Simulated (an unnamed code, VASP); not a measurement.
Two plane-wave programs on GaSb

INCAR

```
SYSTEM = GaSb
PREC = Accurate
ENCUT = 400
EDIFF = 1E-6
ISMEAR = 0
SIGMA = 0.05
LREAL = .FALSE.
LASPH = .TRUE.
NELM = 120
ALGO = Normal
ISIF = 2
LWAVE = .FALSE.
LCHARG = .FALSE.
LDIPOL = .TRUE.
IDIPOL = 3
DIPOL = 0.5 0.5 0.392
GGA = PE
IVDW = 12
NBANDS = 26
GGA_COMPAT = .FALSE.
NELMDL = -8
```

File KPOINTS:

```
regular mesh
0
G
  6 6 1
  0 0 0
```

POSCAR

```
GaSb
1.0
    4.3491655207      0.0000000000      0.0000000000
   -2.1745827604      3.7664878262      0.0000000000
    0.0000000000      0.0000000000     18.9102906451
Ga Sb
2 2
Direct
    0.3333333333      0.6666666667      0.2752546442
    0.6666666667      0.5555555556      0.5452211623
    0.6666666667      0.3333333333      0.2379656709
    0.3333333333      0.8888888889      0.5079321890
```

Input for the unnamed code:

```yaml
crystal:
  lattice:
    - [4.3491655207, 0.0, 0.0]
    - [-2.1745827604, 3.7664878262, 0.0]
    - [0.0, 0.0, 18.9102906451]
  atoms:
    - { symbol: Ga, position: [0.3333333333, 0.6666666667, 0.2752546442] }
    - { symbol: Sb, position: [0.6666666667, 0.3333333333, 0.2379656709] }
    - { symbol: Ga, position: [0.6666666667, 0.5555555556, 0.5452211623] }
    - { symbol: Sb, position: [0.3333333333, 0.8888888889, 0.507932189] }
basis:
  ecutwfc: 420
kpoints:
  mp_grid: { grid: [6, 6, 1] }
hamiltonian:
  xc: pbe
  pseudopotentials: { kind: paw, paw: { folder: soft_1 } }
  dispersion: d3bj
scf:
  occupations: { method: gaussian, width: 0.05 }
output:
  forces: true
  eigenvalues: true
efield:
  axis: 3
  dipole_correction: true
  ramp_width: 0.04
```

Alike in both runs: task single point; functional PBE; dispersion D3(BJ); k mesh 6 × 6 × 1; occupations gaussian, width 0.05 eV; no spin polarisation.

```csv
,VASP,unnamed code
version,VASP 6.6.1,unnamed code
potentials or method,"VASP PAW PBE potentials, release 64 (Ga_d, Sb)","scalar-relativistic, plane waves, PAW"
plane-wave cutoff (eV),400,420
valence electrons in the cell,36,56
```

```csv
,VASP,unnamed code,unnamed code less VASP
gap on the k mesh at the Fermi level (eV),0.33,0.35,+0.019
least direct gap on the mesh (eV),0.33,0.35,+0.019
rms of the force components (eV/Å),0.049,0.044,-0.0053
```

VASP's potentials hold 36 valence electrons a cell and the unnamed code's 56, so a difference there can come from the potentials and not from the codes.

Spin-orbit coupling is off throughout.

Time and hardware:

- unnamed code: 24 s of wall time on 1 thread of an Arm Neoverse V1, started by `dft run input.yaml --threads 1 --pin off --max-ram 3072MiB --backend cpu --events-out ev --progress --plain --runs-dir out`.

Each run was timed once on a shared host, so it is rough. A time includes anything else that the run computed. The unnamed code was a development build. These times show the scale of the cost.
